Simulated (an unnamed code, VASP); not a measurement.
# Two plane-wave programs on YMg2O2

```xyz
5
Lattice="-1.9446 1.9446 4.7719 1.9446 -1.9446 4.7719 1.9446 1.9446 -4.7719" Properties=species:S:1:pos:R:3 pbc="T T T"
Y     0.0000    0.0000    0.0000
Mg    0.0000    0.0000    3.1438
Mg    0.0000    0.0000    6.3999
O     0.0000    1.9446    2.3859
O     1.9446    0.0000    2.3859
```

Change from the starting cell: species swapped into the ErSi2Ru2 type (I4/mmm, No. 139).

Alike in both runs: functional PBE; k mesh 6 × 6 × 6; occupations gaussian, width 0.1 eV; no spin polarisation.

The unnamed code relaxed the structure, and its values are those at the end. VASP's run is a single point on that final structure, the one shown.

|  | VASP | unnamed code |
| --- | --- | --- |
| version | VASP 6.6.1 | unnamed code |
| potentials or method | VASP PAW PBE potentials, release 64 (Y_sv, Mg, O) | scalar-relativistic, plane waves, PAW |
| plane-wave cutoff (eV) | 520 | 420 |
| valence electrons in the cell | 27 | 43 |

The unnamed code gave:

```
gap on the k mesh at the Fermi level (eV) : none
pressure (GPa)                            : -0.1
rms of the force components (eV/Å)        : 0.008
```

Q: Estimate VASP's values.

A: gap on the k mesh at the Fermi level (eV): none; pressure (GPa): -0.4; rms of the force components (eV/Å): 0.012.

A gap of «none» marks a metal or a gap that the smearing closes. With one functional, cell and mesh, what is left measures potentials, basis and numerics. VASP's potentials hold 27 valence electrons a cell and the unnamed code's 43, so a difference there can come from the potentials and not from the codes.

The k mesh is coarse, so the values compare programs but aren't converged.

Run times:

- unnamed code: 27 s of wall time on 1 thread of an Arm Neoverse V2, started by `dft run input.yaml --threads 1 --pin off --max-ram 2560MiB --backend cpu --events-out ev --progress --plain --runs-dir out`.

Each time is that of a single run on a host shared with other jobs, which can slow it. The unnamed code's time covers its whole relaxation, of 7 steps. The unnamed code was a development build. These times show the scale of the cost.
